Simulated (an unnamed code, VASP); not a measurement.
**Mo6CO: VASP beside the unnamed code**

The input INCAR:

```
PREC     = Accurate       # precision mode
ENCUT    = 1000           # plane-wave cutoff, eV
EDIFF    = 1E-6           # SCF threshold, eV
ISMEAR   = 0              # smearing method
SIGMA    = 0.1            # smearing width, eV
LREAL    = F              # projectors in reciprocal space
LASPH    = T              # aspherical terms in the spheres
NELM     = 120            # most SCF steps
ALGO     = Normal         # electronic algorithm
ISIF     = 2              # what is computed and relaxed
LWAVE    = F              # write WAVECAR
LCHARG   = F              # write CHGCAR
LDIPOL   = T            
IDIPOL   = 3            
DIPOL    = 0.5 0.5 0.333
GGA      = PE             # functional
NBANDS   = 57             # bands
GGA_COMPAT= F            
NELMDL   = -8
```

File KPOINTS:

```
Automatic mesh
0
Gamma
  6 6 1
```

File POSCAR:

```
Mo6CO
1.0
    4.4695765303      0.0000000000      0.0000000000
   -2.2347882651      3.8707668194      0.0000000000
    0.0000000000      0.0000000000     22.2595667262
Mo C O
6 1 1
Direct
    0.6666666667      0.3333333333      0.1796980170
    0.3333333333      0.6666666667      0.2206848206
    0.0000000000      0.0000000000      0.2616716241
    0.6666666667      0.3333333333      0.2990464568
    0.3333333333      0.6666666667      0.3355219825
    0.0000000000      0.0000000000      0.3710569405
    0.1666666667      0.3333333333      0.4910053668
    0.3114020655      0.6228041309      0.5044930549
```

Input for the unnamed code:

```yaml
crystal:
  lattice:
    - [4.4695765303, 0.0, 0.0]
    - [-2.2347882651, 3.8707668194, 0.0]
    - [0.0, 0.0, 22.2595667262]
  atoms:
    - { symbol: Mo, position: [0.6666666667, 0.3333333333, 0.179698017] }
    - { symbol: Mo, position: [0.3333333333, 0.6666666667, 0.2206848206] }
    - { symbol: Mo, position: [0.0, 0.0, 0.2616716241] }
    - { symbol: Mo, position: [0.6666666667, 0.3333333333, 0.2990464568] }
    - { symbol: Mo, position: [0.3333333333, 0.6666666667, 0.3355219825] }
    - { symbol: Mo, position: [0.0, 0.0, 0.3710569405] }
    - { symbol: C, position: [0.1666666667, 0.3333333333, 0.4910053668] }
    - { symbol: O, position: [0.3114020655, 0.6228041309, 0.5044930549] }
basis:
  ecutwfc: 420
kpoints:
  mp_grid: { grid: [6, 6, 1] }
hamiltonian:
  xc: pbe
  pseudopotentials: { kind: paw, paw: { folder: soft_1 } }
scf:
  occupations: { method: gaussian, width: 0.1 }
output:
  forces: true
  eigenvalues: true
efield:
  axis: 3
  dipole_correction: true
  ramp_width: 0.04
```

Alike in both runs: task single point; functional PBE; k mesh 6 × 6 × 1; occupations gaussian, width 0.1 eV; no spin polarisation.

```csv
,VASP,unnamed code
version,VASP 6.6.1,unnamed code
potentials or method,"VASP PAW PBE potentials, release 64 (Mo_sv, C_h, O_h)","scalar-relativistic, plane waves, PAW"
plane-wave cutoff (eV),1000,420
valence electrons in the cell,94,94
```

```tsv
	VASP	unnamed code	unnamed code less VASP
gap on the k mesh at the Fermi level (eV)	none	none	-
rms of the force components (eV/Å)	0.711	0.708	-0.0027
```

Atom by atom the forces differ by 0.018 eV/Å (rms over components). A gap of «none» marks a metal or a gap that the smearing closes. The functional is the same, so the differences come from potentials, cutoffs and numerics.

Run times:

|  | VASP | unnamed code |
| --- | --- | --- |
| wall time | not given | 31 s |
| run on | 1 core | 2 threads |
| processor | Intel Xeon 6975P-C (Granite Rapids) | Arm Neoverse N1 |
| launch command | `mpirun -np 1 vasp_std > vasp.out` | `dft run input.yaml --threads 2 --pin off --max-ram 6144MiB --backend cpu --events-out ev --progress --plain --runs-dir out` |

Each run was timed once on a shared host, so it is rough. A time includes anything else that the run computed. The unnamed code was a development build. These times show the scale of the cost.
